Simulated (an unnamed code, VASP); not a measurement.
Two plane-wave programs on F

INCAR

```
SYSTEM = F
  PREC = Accurate
  ENCUT = 520
  EDIFF = 1E-6
  ISMEAR = 0
  SIGMA = 0.05
  LREAL = .False.
  LASPH = .True.
  NELM = 80
  ALGO = Normal
  ISIF = 2
  LWAVE = .False.
  LCHARG = .False.
  GGA = PE
  IVDW = 12
  NBANDS = 22
```

KPOINTS

```
regular mesh
0
Gamma
  8 8 4
  0 0 0
```

Contents of POSCAR:

```
F
1.0
    2.8613483419     -1.8186582592      0.3019664865
    2.8613483419      1.8186582592      0.3019664865
   -0.8488055624      0.0000000000      6.8503318418
F
4
Direct
    0.9138648456      0.5855481450      0.0855879396
    0.4144518550      0.0861351544      0.4144120604
    0.0861351544      0.4144518550      0.9144120604
    0.5855481450      0.9138648456      0.5855879396
```

Input for the unnamed code:

```yaml
crystal:
  lattice:
    - [2.8613483419, -1.8186582592, 0.3019664865]
    - [2.8613483419, 1.8186582592, 0.3019664865]
    - [-0.8488055624, 0.0, 6.8503318418]
  atoms:
    - { symbol: F, position: [0.9138648456, 0.585548145, 0.0855879396] }
    - { symbol: F, position: [0.414451855, 0.0861351544, 0.4144120604] }
    - { symbol: F, position: [0.0861351544, 0.414451855, 0.9144120604] }
    - { symbol: F, position: [0.585548145, 0.9138648456, 0.5855879396] }
basis:
  ecutwfc: 520.0
kpoints:
  mp_grid: { grid: [8, 8, 4] }
hamiltonian:
  xc: pbe
  dispersion: d3bj
scf:
  occupations: { method: gaussian, width: 0.05 }
output:
  forces: true
  stress: true
  eigenvalues: true
```

Alike in both runs: task single point; functional PBE; dispersion D3(BJ); k mesh 8 × 8 × 4; occupations gaussian, width 0.05 eV; no spin polarisation.

|  | VASP | unnamed code |
| --- | --- | --- |
| version | VASP 6.6.1 | unnamed code |
| potentials or method | VASP PAW PBE potentials, release 64 (F) | scalar-relativistic, plane waves, PAW |
| plane-wave cutoff (eV) | 520 | 520 |
| valence electrons in the cell | 28 | 28 |

|  | VASP | unnamed code | unnamed code less VASP |
| --- | --- | --- | --- |
| gap on the k mesh at the Fermi level (eV) | 4.07 | 4.16 | +0.089 |
| least direct gap on the mesh (eV) | 4.07 | 4.16 | +0.089 |
| pressure (GPa) | 7.5 | 6.9 | -0.61 |
| traceless stress, the component that is largest in VASP (GPa) | 10.58 | 9.11 | -1.466 |
| rms of the force components (eV/Å) | 2.356 | 2.035 | -0.3208 |

Atom by atom the forces differ by 0.321 eV/Å (rms over components).

How long it took:

|  | unnamed code | VASP |
| --- | --- | --- |
| wall time | 4.6 s | not given |
| run on | 1 thread | 1 core |
| processor | Arm Neoverse V2 | AMD EPYC 9R45 (Zen 5) |
| launch command | `dft run input.yaml --threads 1 --pin off --max-ram 2048MiB --backend cpu --events-out ev --progress --plain --runs-dir out` | `mpirun -np 1 vasp_std > vasp.out` |

Each time is that of a single run on a host shared with other jobs, which can slow it. A run may also have computed things that aren't shown. The unnamed code was a development build.
